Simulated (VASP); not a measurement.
# B3Cl2 (R-3m) in VASP: single point with PBE

Aim: the single point of B3Cl2 with PBE.

Everything below comes from runs of VASP 6.6.1. Logs are shortened: lines on timing, memory, paths and dates and some standing lists are left out, and cuts for length are marked.

## 1. The cell of the first run

The structure is trigonal, space group R-3m (No. 166). The conventional cell has a = 3.033 Å, b = 3.033 Å, c = 28.995 Å, α = 90.00°, β = 90.00°, γ = 120.00°. Within 2.9 Å of B (site symmetry -3m) lie 6 Cl at 2.17 Å. B (site symmetry 3m) has 3 B at 1.75 Å within 2.3 Å. Cl (site symmetry 3m) has 3 B at 2.17 Å within 2.9 Å.

## 2. Single point, PBE

INCAR reads:

```
SYSTEM = B3Cl2
  PREC = Accurate
  ENCUT = 500
  EDIFF = 1E-6
  ISMEAR = 0
  SIGMA = 0.1
  LREAL = .FALSE.
  LASPH = .TRUE.
  NELM = 120
  ALGO = Normal
  ISIF = 2
  LWAVE = .FALSE.
  LCHARG = .FALSE.
  GGA = PE
  NBANDS = 20
  GGA_COMPAT = .FALSE.
```

KPOINTS reads:

```
regular mesh
0
G
  6 6 6
  0 0 0
```

POSCAR reads:

```
B3Cl2
1.0
    1.5165802118      0.8755979935      9.6649378802
   -1.5165802118      0.8755979935      9.6649378802
    0.0000000000     -1.7511959871      9.6649378802
B Cl
3 2
Direct
    0.0000000000      0.0000000000      0.0000000000
    0.1666971098      0.1666971098      0.1666971098
    0.8333028902      0.8333028902      0.8333028902
    0.3777915235      0.3777915235      0.3777915235
    0.6222084765      0.6222084765      0.6222084765
```

Potentials or basis: VASP PAW PBE potentials, release 64 (B, Cl).

On the command line:

```bash
> cat potpaw_PBE.64/B/POTCAR potpaw_PBE.64/Cl/POTCAR > POTCAR
> mpirun -np 1 vasp_std > vasp.out
```

OUTCAR:

```text
SYSTEM = B3Cl2
   PREC = Accurate
   ENCUT = 500
   EDIFF = 1E-6
   ISMEAR = 0
   LREAL = .FALSE.
   LASPH = .TRUE.
   NELM = 120
   ISIF = 2
   GGA = PE

 ion  position               nearest neighbor table
   1  0.000  0.000  0.000-   5 2.17   4 2.17   5 2.17   5 2.17   4 2.17   4 2.17
   2  0.167  0.167  0.167-   3 1.75   3 1.75   3 1.75
   3  0.833  0.833  0.833-   2 1.75   2 1.75   2 1.75
   4  0.378  0.378  0.378-   1 2.17   1 2.17   1 2.17
   5  0.622  0.622  0.622-   1 2.17   1 2.17   1 2.17

  LATTYP: Found a trigonal (rhomboedric) cell.
 ALAT       =     9.8223068377
 COS(alpha) =     0.9523202717

  Lattice vectors:

 A1 = (   1.5165802118,   0.8755979935,   9.6649378802)
 A2 = (  -1.5165802118,   0.8755979935,   9.6649378802)
 A3 = (   0.0000000000,  -1.7511959871,   9.6649378802)

Analysis of symmetry for initial positions (statically):
=====================================================================
 Subroutine PRICEL returns:
 Original cell was already a primitive cell.

 Routine SETGRP: Setting up the symmetry group for a
 trigonal (rhombohedral) supercell.

 Subroutine GETGRP returns: Found 12 space group operations
 (whereof 12 operations were pure point group operations)
 out of a pool of 12 trial point group operations.

The static configuration has the point symmetry D_3d.

Analysis of symmetry for dynamics (positions and initial velocities):
=====================================================================
 Subroutine PRICEL returns:
 Original cell was already a primitive cell.

 Routine SETGRP: Setting up the symmetry group for a
 trigonal (rhombohedral) supercell.

 Subroutine GETGRP returns: Found 12 space group operations
 (whereof 12 operations were pure point group operations)
 out of a pool of 12 trial point group operations.

The dynamic configuration has the point symmetry D_3d.

 Subroutine INISYM returns: Found 12 space group operations
 (whereof 12 operations are pure point group operations),
 and found     1 'primitive' translations

----------------------------------------------------------------------------------------

[... 94 lines left out ...]
   LSORBIT =      F    spin-orbit coupling
   LASPH  =      T    aspherical Exc in radial PAW
   ENCUT  =  500.0 eV  36.75 Ry    6.06 a.u.  17.91 17.91 17.91*2*pi/ulx,y,z
   NELM   =    120;   NELMIN=  2; NELMDL= -5     # of ELM steps
   EDIFF  = 0.1E-05   stopping-criterion for ELM
   LREAL  =      F    real-space projection
   EDIFFG = 0.1E-04   stopping-criterion for IOM
   NSW    =      0    number of steps for IOM
   IBRION =     -1    ionic relax: 0-MD 1-quasi-New 2-CG
   NFREE  =      0    steps in history (QN), initial steepest desc. (CG)
   ISIF   =      2    stress and relaxation
   ISYM   =      2    0-nonsym 1-usesym 2-fastsym
   POTIM  = 0.5000    time-step for ionic-motion
   TEBEG  =    0.0;   TEEND  =   0.0 temperature during run
   PSTRESS=    0.0 pullay stress
   NELECT =      23.0000    total number of electrons
   NUPDOWN=      -1.0000    fix difference up-down
   EMIN   =  10.00;   EMAX   =-10.00  energy-range for DOS
   EFERMI =   0.00;   METHOD = LEGACY
   ISMEAR =     0;   SIGMA  =   0.10  broadening in eV -4-tet -1-fermi 0-gaus
   EFERMI_NEDOS =   21; number of points for ismear=-14 and -15
   IALGO  =     38    algorithm
   IMIX   =      4    mixing-type and parameters
     AMIX     =   0.40;   BMIX     =  1.00
     AMIX_MAG =   1.60;   BMIX_MAG =  1.00
  volume/ion in A,a.u.               =      15.40       103.93
  Fermi-wavevector in a.u.,A,eV,Ry     =   1.094319  2.067963 16.293441  1.197534
  Thomas-Fermi vector in A             =   2.230621
   LORBIT       =      0    0 simple, 1 ext, 2 COOP (PROOUT), +10 PAW based schemes
   GGA     = PE    functional components
   LHFCALC =     F    Hartree Fock is set to
   AEXX    =    0.0000 exact exchange contribution
   IVDW    =     0    specifies the selected vdW correction
   LEPSILON=     F    determine dielectric tensor
   LRPA    =     F    only Hartree local field effects (RPA)
 non-spin polarized calculation
 Gauss-broadening in eV      SIGMA  =   0.10
  energy-cutoff  :      500.00
  volume of cell :       77.01
 maximum number of plane-waves:      1997
   NGX = 35   NGY = 35   NGZ = 35

 number of electron      22.9999999 magnetization

 Free energy of the ion-electron system (eV)
  ---------------------------------------------------
  ext. energy  EPLUGINS =         0.00000000
  ---------------------------------------------------
  free energy    TOTEN  =       -19.44234247 eV

  energy without entropy =      -19.41183181  energy(sigma->0) =      -19.42708714

 E-fermi :   3.7473     XC(G=0):  -9.3158

 val. band max:        3.7395125572   @ k =  -0.3333   0.3333   0.1667
 cond. band min:       3.7590241663   @ k =   0.3333   0.0000  -0.0000
 fundamental gap:      0.0195116091
 Fermi energy:         3.7473077136

 k-point     1 :       0.0000    0.0000    0.0000
  band No.  band energies     occupation
      1     -16.2584      2.00000
      2     -14.6647      2.00000
      3      -6.1101      2.00000
      4      -5.4440      2.00000
      5      -1.7102      2.00000
      6      -0.0169      2.00000
[... 541 lines left out ...]
     19      12.4498      0.00000
     20      13.5278      0.00000

 [... further k-points ...]

------------------------ aborting loop because EDIFF is reached ----------------------------------------

  FORCE on cell =-STRESS in cart. coord.  units (eV):
  Direction    XX          YY          ZZ          XY          YZ          ZX
  --------------------------------------------------------------------------------------
  -------------------------------------------------------------------------------------
  Total       -0.0705663     -0.0705663     -0.0087579      0.0000000      0.0000000      0.0000000
  in kB       -1.4682067     -1.4682067     -0.1822184      0.0000000      0.0000000      0.0000000
  external PRESSURE =      -1.0395440 kB  Pullay stress =       0.0000000 kB

 VOLUME and BASIS-vectors are now :
 -----------------------------------------------------------------------------
  energy-cutoff  :      500.00
  volume of cell :       77.01
      direct lattice vectors                 reciprocal lattice vectors
     1.516580212  0.875597994  9.664937880     0.329689123  0.190346104  0.034488927
    -1.516580212  0.875597994  9.664937880    -0.329689123  0.190346104  0.034488927
     0.000000000 -1.751195987  9.664937880     0.000000000 -0.380692208  0.034488927

 POSITION                                       TOTAL-FORCE (eV/Angst)
 -----------------------------------------------------------------------------------
      0.00000      0.00000      0.00000         0.000000     -0.000000     -0.000000
      0.00000     -0.00000      4.83335         0.000000     -0.000000      0.001653
      0.00000     -0.00000     24.16146         0.000000      0.000000     -0.001653
      0.00000     -0.00000     10.95399         0.000000     -0.000000      0.002014
      0.00000     -0.00000     18.04082         0.000000      0.000000     -0.002014
 -----------------------------------------------------------------------------------
    total drift:                               -0.000000      0.000000      0.000000

  FREE ENERGIE OF THE ION-ELECTRON SYSTEM (eV)
  ---------------------------------------------------
  free  energy   TOTEN  =       -19.4423424730 eV

  energy  without entropy=      -19.4118318123  energy(sigma->0) =      -19.42708714
```

OSZICAR:

```text
N       E                     dE             d eps       ncg     rms          rms(c)
DAV:   1     0.954738770953E+02    0.95474E+02   -0.10058E+04  1280   0.963E+02
DAV:   2    -0.167576298805E+02   -0.11223E+03   -0.10725E+03  1728   0.185E+02
[... 11 lines left out ...]
DAV:  14    -0.194431777311E+02   -0.41715E-03   -0.26811E-04  1500   0.746E-02    0.178E-01
DAV:  15    -0.194423859253E+02    0.79181E-03   -0.53340E-04  1560   0.520E-02    0.425E-02
DAV:  16    -0.194423437984E+02    0.42127E-04   -0.70387E-05  1604   0.250E-02    0.119E-02
DAV:  17    -0.194423450033E+02   -0.12050E-05   -0.45079E-06  1444   0.103E-02    0.121E-02
DAV:  18    -0.194423428160E+02    0.21873E-05   -0.18834E-06   980   0.561E-03    0.410E-03
DAV:  19    -0.194423424730E+02    0.34298E-06   -0.53323E-07   836   0.313E-03
   1 F= -.19442342E+02 E0= -.19427087E+02  d E =-.305107E-01
```

stdout:

```text
POSCAR found type information on POSCAR B Cl
 POSCAR found :  2 types and       5 ions
 scaLAPACK will be used
 LDA part: xc-table for (Slater+PW92), standard interpolation
 POSCAR, INCAR and KPOINTS ok, starting setup
 FFT: planning ... GRIDC
 FFT: planning ... GRID_SOFT
 FFT: planning ... GRID
 WAVECAR not read
 entering main loop
```

It took 15 min on 1 thread of Intel Xeon 8481C, shared host; peak memory 0.71 GiB.

Results:

```
Free energy            : -19.4423 eV
Pressure               : -0.1 GPa
Band gap on the k mesh : zero (an odd number of electrons rules out a gap without spin polarisation)
```

Forces on the atoms (eV/Å):
```
B    0.000  0.000  0.000
B    0.000  0.000  0.002
B    0.000  0.000 -0.002
Cl   0.000  0.000  0.002
Cl   0.000  0.000 -0.002
```

Stress tensor (GPa, compression positive):
```
-0.15  0.00  0.00
 0.00 -0.15  0.00
 0.00  0.00 -0.02
```

Caveat: the k points lie up to 0.40 Å⁻¹ apart, too coarse for converged energies and pressures of a metal; an odd number of electrons without spin polarisation forces a metal; a magnetic or distorted state may lie lower.
